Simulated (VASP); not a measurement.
# Sn in VASP: single point with PBE

Aim: the single point of Sn with PBE.

All numbers are computed with VASP 6.6.1; they aren't measurements. Logs are shortened: lines on timing, memory, paths and dates and some standing lists are left out, and cuts for length are marked.

### Step 1. The cell of the first run

The cell holds a slab with vacuum, 9 atoms: a = 4.707 Å, b = 4.707 Å, c = 28.313 Å, α = 90.00°, β = 90.00°, γ = 90.00°.

### Step 2. Single point, PBE

File INCAR:

```
SYSTEM = Sn
  ALGO = Normal
  DIPOL = 0.5 0.5 0.500
  EDIFF = 1E-7
  ENCUT = 520
  GGA = PE
  IDIPOL = 3
  ISIF = 2
  ISMEAR = 0
  LASPH = .TRUE.
  LCHARG = .FALSE.
  LDIPOL = .TRUE.
  LREAL = .FALSE.
  LWAVE = .FALSE.
  NBANDS = 73
  NELM = 80
  PREC = Accurate
  SIGMA = 0.1
```

File KPOINTS:

```
k-points
0
G
  8 8 1
  0 0 0
```

File POSCAR:

```
Sn
1.0
    4.7067117298      0.0000000000      0.0000000000
    0.0000000000      4.7067117298      0.0000000000
    0.0000000000      0.0000000000     28.3125911249
Sn
9
Direct
    0.0000000000      0.5000000000      0.2648998097
    0.0000000000      0.0000000000      0.3236748572
    0.5000000000      0.0000000000      0.3824499048
    0.5000000000      0.5000000000      0.4412249524
    0.0000000000      0.5000000000      0.5000000000
    0.0000000000      0.0000000000      0.5587750476
    0.5000000000      0.0000000000      0.6175500952
    0.5000000000      0.5000000000      0.6763251428
    0.0000000000      0.5000000000      0.7351001903
```

Potentials or basis: VASP PAW PBE potentials, release 64 (Sn_d).

Run with:

```
$ cat potpaw_PBE.64/Sn_d/POTCAR > POTCAR
$ mpirun -np 1 vasp_std > vasp.out
```

OUTCAR:

```text
SYSTEM = Sn
   EDIFF = 1E-7
   ENCUT = 520
   GGA = PE
   ISIF = 2
   ISMEAR = 0
   LASPH = .TRUE.
   LREAL = .FALSE.
   NELM = 80
   PREC = Accurate

 ion  position               nearest neighbor table
   1  0.000  0.500  0.265-   2 2.88   2 2.88
   2  0.000  0.000  0.324-   1 2.88   1 2.88   3 2.88   3 2.88
   3  0.500  0.000  0.382-   2 2.88   4 2.88   4 2.88   2 2.88
   4  0.500  0.500  0.441-   3 2.88   5 2.88   3 2.88   5 2.88
   5  0.000  0.500  0.500-   4 2.88   6 2.88   6 2.88   4 2.88
   6  0.000  0.000  0.559-   5 2.88   7 2.88   5 2.88   7 2.88
   7  0.500  0.000  0.618-   6 2.88   8 2.88   8 2.88   6 2.88
   8  0.500  0.500  0.676-   9 2.88   9 2.88   7 2.88   7 2.88
   9  0.000  0.500  0.735-   8 2.88   8 2.88

  LATTYP: Found a simple tetragonal cell.
 ALAT       =     4.7067117298
 C/A-ratio  =     6.0153654505

  Lattice vectors:

 A1 = (   4.7067117298,   0.0000000000,   0.0000000000)
 A2 = (   0.0000000000,   4.7067117298,   0.0000000000)
 A3 = (   0.0000000000,   0.0000000000,  28.3125911249)

Analysis of symmetry for initial positions (statically):
=====================================================================
 Subroutine PRICEL returns:
 Original cell was already a primitive cell.

 Routine SETGRP: Setting up the symmetry group for a
 simple tetragonal supercell.

 Subroutine GETGRP returns: Found  8 space group operations
 (whereof  4 operations were pure point group operations)
 out of a pool of 16 trial point group operations.

The static configuration has the point symmetry C_2v.
 The point group associated with its full space group is D_2d.

Analysis of symmetry for dynamics (positions and initial velocities):
=====================================================================
 Subroutine PRICEL returns:
 Original cell was already a primitive cell.

 Routine SETGRP: Setting up the symmetry group for a
 simple tetragonal supercell.

 Subroutine GETGRP returns: Found  8 space group operations
 (whereof  4 operations were pure point group operations)
 out of a pool of 16 trial point group operations.

The dynamic configuration has the point symmetry C_2v.
 The point group associated with its full space group is D_2d.

 Subroutine INISYM returns: Found  8 space group operations
 (whereof  4 operations are pure point group operations),
 and found     1 'primitive' translations

----------------------------------------------------------------------------------------

                                     Primitive cell

  volume of cell :     627.2127

  direct lattice vectors                    reciprocal lattice vectors
     4.706711730  0.000000000  0.000000000     0.212462555  0.000000000  0.000000000
     0.000000000  4.706711730  0.000000000     0.000000000  0.212462555  0.000000000
     0.000000000  0.000000000 28.312591125     0.000000000  0.000000000  0.035319975

  length of vectors
     4.706711730  4.706711730 28.312591125     0.212462555  0.212462555  0.035319975

  position of ions in fractional coordinates (direct lattice)
     0.000000000  0.500000000  0.264899810
     0.000000000  0.000000000  0.323674857
     0.500000000  0.000000000  0.382449905
     0.500000000  0.500000000  0.441224952
     0.000000000  0.500000000  0.500000000
     0.000000000  0.000000000  0.558775048
     0.500000000  0.000000000  0.617550095
     0.500000000  0.500000000  0.676325143
     0.000000000  0.500000000  0.735100190

  ion indices of the primitive-cell ions
   primitive index   ion index
                 1           1
                 2           2
                 3           3
                 4           4
                 5           5
                 6           6
                 7           7
                 8           8
                 9           9

----------------------------------------------------------------------------------------

 KPOINTS: k-points

Automatic generation of k-mesh.
 Grid dimensions read from file:
 generate k-points for:    8    8    1

 Generating k-lattice:

  Cartesian coordinates                     Fractional coordinates (reciprocal lattice)
     0.026557819  0.000000000  0.000000000     0.125000000  0.000000000  0.000000000
     0.000000000  0.026557819  0.000000000     0.000000000  0.125000000  0.000000000
     0.000000000  0.000000000  0.035319975     0.000000000  0.000000000  1.000000000

  Length of vectors
     0.026557819  0.026557819  0.035319975

  Shift w.r.t. Gamma in fractional coordinates (k-lattice)
     0.000000000  0.000000000  0.000000000

 Subroutine IBZKPT returns following result:
 ===========================================

 Found     15 irreducible k-points:

 Following reciprocal coordinates:
            Coordinates               Weight
  0.000000  0.000000  0.000000      1.000000
  0.125000  0.000000  0.000000      4.000000
  0.250000  0.000000  0.000000      4.000000
  0.375000  0.000000  0.000000      4.000000
  0.500000  0.000000  0.000000      2.000000
  0.125000  0.125000  0.000000      4.000000
  0.250000  0.125000  0.000000      8.000000
  0.375000  0.125000  0.000000      8.000000
  0.500000  0.125000  0.000000      4.000000
  0.250000  0.250000  0.000000      4.000000
  0.375000  0.250000  0.000000      8.000000
  0.500000  0.250000  0.000000      4.000000
  0.375000  0.375000  0.000000      4.000000
  0.500000  0.375000  0.000000      4.000000
  0.500000  0.500000  0.000000      1.000000
   k-points           NKPTS =     15   k-points in BZ     NKDIM =     15   number of bands    NBANDS=     73
   number of dos      NEDOS =    301   number of ions     NIONS =      9
   total plane-waves  NPLWV = 279936
   dimension x,y,z NGX =    36 NGY =   36 NGZ =  216
   dimension x,y,z NGXF=    72 NGYF=   72 NGZF=  432
   ions per type =               9
   NGX,Y,Z   is equivalent  to a cutoff of  12.72, 12.72, 12.68 a.u.
   NGXF,Y,Z  is equivalent  to a cutoff of  25.43, 25.43, 25.37 a.u.
 SYSTEM =  Sn
   PREC   = accura    normal or accurate (medium, high low for compatibility)
   ISTART =      0    job   : 0-new  1-cont  2-samecut
   ICHARG =      2    charge: 1-file 2-atom 10-const
   ISPIN  =      1    spin polarized calculation?
   LNONCOLLINEAR =      F non collinear calculations
   LSORBIT =      F    spin-orbit coupling
   LASPH  =      T    aspherical Exc in radial PAW
   ENCUT  =  520.0 eV  38.22 Ry    6.18 a.u.   8.75  8.75 52.64*2*pi/ulx,y,z
   NELM   =     80;   NELMIN=  2; NELMDL= -5     # of ELM steps
   EDIFF  = 0.1E-06   stopping-criterion for ELM
   LREAL  =      F    real-space projection
   EDIFFG = 0.1E-05   stopping-criterion for IOM
   NSW    =      0    number of steps for IOM
   IBRION =     -1    ionic relax: 0-MD 1-quasi-New 2-CG
   NFREE  =      0    steps in history (QN), initial steepest desc. (CG)
   ISIF   =      2    stress and relaxation
   ISYM   =      2    0-nonsym 1-usesym 2-fastsym
   POTIM  = 0.5000    time-step for ionic-motion
   TEBEG  =    0.0;   TEEND  =   0.0 temperature during run
   PSTRESS=    0.0 pullay stress
   NELECT =     126.0000    total number of electrons
   NUPDOWN=      -1.0000    fix difference up-down
   EMIN   =  10.00;   EMAX   =-10.00  energy-range for DOS
   EFERMI =   0.00;   METHOD = LEGACY
   ISMEAR =     0;   SIGMA  =   0.10  broadening in eV -4-tet -1-fermi 0-gaus
   EFERMI_NEDOS =   21; number of points for ismear=-14 and -15
   IALGO  =     38    algorithm
   IMIX   =      4    mixing-type and parameters
     AMIX     =   0.40;   BMIX     =  1.00
     AMIX_MAG =   1.60;   BMIX_MAG =  1.00
  volume/ion in A,a.u.               =      69.69       470.29
  Fermi-wavevector in a.u.,A,eV,Ry     =   0.958797  1.811864 12.507727  0.919292
  Thomas-Fermi vector in A             =   2.087936
   LORBIT       =      0    0 simple, 1 ext, 2 COOP (PROOUT), +10 PAW based schemes
   GGA     = PE    functional components
   LHFCALC =     F    Hartree Fock is set to
   AEXX    =    0.0000 exact exchange contribution
   IVDW    =     0    specifies the selected vdW correction
   LEPSILON=     F    determine dielectric tensor
   LRPA    =     F    only Hartree local field effects (RPA)
 non-spin polarized calculation
 Gauss-broadening in eV      SIGMA  =   0.10
  energy-cutoff  :      520.00
  volume of cell :      627.21
 maximum number of plane-waves:     16937
 NGX is ok and might be reduce to    36

 dipolmoment           0.000000      0.000000      0.000000 electrons x Angstroem

 number of electron     125.9999937 magnetization

 dipolmoment           0.000000      0.000000     -0.000000 electrons x Angstroem

 Free energy of the ion-electron system (eV)
  ---------------------------------------------------
  ext. energy  EPLUGINS =         0.00000000
  ---------------------------------------------------
  free energy    TOTEN  =       -32.14651262 eV

  energy without entropy =      -32.10657363  energy(sigma->0) =      -32.12654313

 E-fermi :   0.2911     XC(G=0):  -5.0981

 val. band max:        0.2454196789   @ k =   0.1250   0.0000   0.0000
 cond. band min:       0.3015417423   @ k =   0.5000   0.3750   0.0000
 fundamental gap:      0.0561220634
 Fermi energy:         0.2910713873

 k-point     1 :       0.0000    0.0000    0.0000
  band No.  band energies     occupation
      1     -21.0870      2.00000
      2     -21.0870      2.00000
      3     -21.0634      2.00000
      4     -21.0634      2.00000
      5     -21.0440      2.00000
      6     -21.0249      2.00000
[... 65 lines left out ...]
     72       2.2882      0.00000
     73       2.4325      0.00000
[... 1062 lines left out ...]
     72       3.2417      0.00000
     73       4.0048      0.00000

------------------------ aborting loop because EDIFF is reached ----------------------------------------

 vacuum level on the upper side and lower side of the slab       (xc-potential included)        -0.082        -0.082

  FORCE on cell =-STRESS in cart. coord.  units (eV):
  Direction    XX          YY          ZZ          XY          YZ          ZX
  --------------------------------------------------------------------------------------
  -------------------------------------------------------------------------------------
  Total       -0.7353194     -0.7353194      0.4076801      0.0000000      0.0000000      0.0000000
  in kB       -1.8783296     -1.8783296      1.0413945      0.0000000      0.0000000      0.0000000
  external PRESSURE =      -0.9050882 kB  Pullay stress =       0.0000000 kB

 VOLUME and BASIS-vectors are now :
 -----------------------------------------------------------------------------
  energy-cutoff  :      520.00
  volume of cell :      627.21
      direct lattice vectors                 reciprocal lattice vectors
     4.706711730  0.000000000  0.000000000     0.212462555  0.000000000  0.000000000
     0.000000000  4.706711730  0.000000000     0.000000000  0.212462555  0.000000000
     0.000000000  0.000000000 28.312591125     0.000000000  0.000000000  0.035319975

 POSITION                                       TOTAL-FORCE (eV/Angst)
 -----------------------------------------------------------------------------------
      0.00000      2.35336      7.50000         0.000000      0.000000     -0.138673
      0.00000      0.00000      9.16407         0.000000      0.000000      0.106015
      2.35336      0.00000     10.82815         0.000000      0.000000      0.052437
      2.35336      2.35336     12.49222         0.000000      0.000000     -0.021219
      0.00000      2.35336     14.15630         0.000000      0.000000      0.000000
      0.00000      0.00000     15.82037         0.000000      0.000000      0.021219
      2.35336      0.00000     17.48444         0.000000      0.000000     -0.052437
      2.35336      2.35336     19.14852         0.000000      0.000000     -0.106015
      0.00000      2.35336     20.81259         0.000000      0.000000      0.138673
 -----------------------------------------------------------------------------------
    total drift:                                0.000000      0.000000      0.000000

  FREE ENERGIE OF THE ION-ELECTRON SYSTEM (eV)
  ---------------------------------------------------
  free  energy   TOTEN  =       -32.1465126207 eV

  energy  without entropy=      -32.1065736342  energy(sigma->0) =      -32.12654313

 vacuum level on the upper side and lower side of the slab         4.775         4.775
```

Wall time 22 min (1 thread of Intel Xeon Platinum 8488C (Sapphire Rapids), shared host); peak memory 0.82 GiB.

Results:

```yaml
Free_energy: -32.1465 eV
Largest_force: 0.139 eV/Å
Band_gap_on_the_k_mesh: zero (bands 63 and 64 overlap by 0.71 eV)
```

Forces in eV/Å, atoms in the order of the input:
```
Sn   0.000  0.000 -0.139
Sn   0.000  0.000  0.106
Sn   0.000  0.000  0.052
Sn   0.000  0.000 -0.021
Sn   0.000  0.000  0.000
Sn   0.000  0.000  0.021
Sn   0.000  0.000 -0.052
Sn   0.000  0.000 -0.106
Sn   0.000  0.000  0.139
```

Caveat: spin-orbit coupling is left out, which moves the levels of the heavy elements.

The gap in the log of VASP goes by the Fermi energy; the results here count the filled bands.